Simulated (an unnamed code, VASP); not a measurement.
# SnS2 in VASP and in the unnamed code

```
Sn S
1.0
     3.66075    0.00000    0.00000
    -1.83038    3.17031    0.00000
     0.00000    0.00000    5.96178
Sn S
1 2
Direct
  0.00000 0.00000 0.00000
  0.33333 0.66667 0.24559
  0.66667 0.33333 0.75441
```

Alike in both runs: task single point; functional PBE; k mesh 12 × 12 × 4; non-collinear spin, spin-orbit coupling.

|  | VASP | unnamed code |
| --- | --- | --- |
| version | VASP 6.6.1 | unnamed code |
| potentials or method | VASP PAW PBE potentials, release 64 (Sn_d, S) | plane waves, PAW |
| plane-wave cutoff (eV) | 500 | 420 |
| occupations | gaussian, width 0.01 eV | fixed |
| valence electrons in the cell | 26 | 26 |

```tsv
	VASP	unnamed code	unnamed code less VASP
pressure (GPa)	3.0	3.1	+0.10
traceless stress, the component that is largest in VASP (GPa)	0.12	0.09	-0.027
rms of the force components (eV/Å)	0.101	0.103	+0.0023
```

Atom by atom the forces differ by 0.002 eV/Å (rms over components).

Run times:

- unnamed code: 12 s of wall time on 4 threads of an Arm Neoverse V1, started by `dft run input.yaml --threads 4 --pin off --max-ram 7372MiB --backend cpu --events-out ev --progress --plain --runs-dir out`.

Each time is that of a single run on a host shared with other jobs, which can slow it. A time includes anything else that the run computed. The unnamed code was a development build.
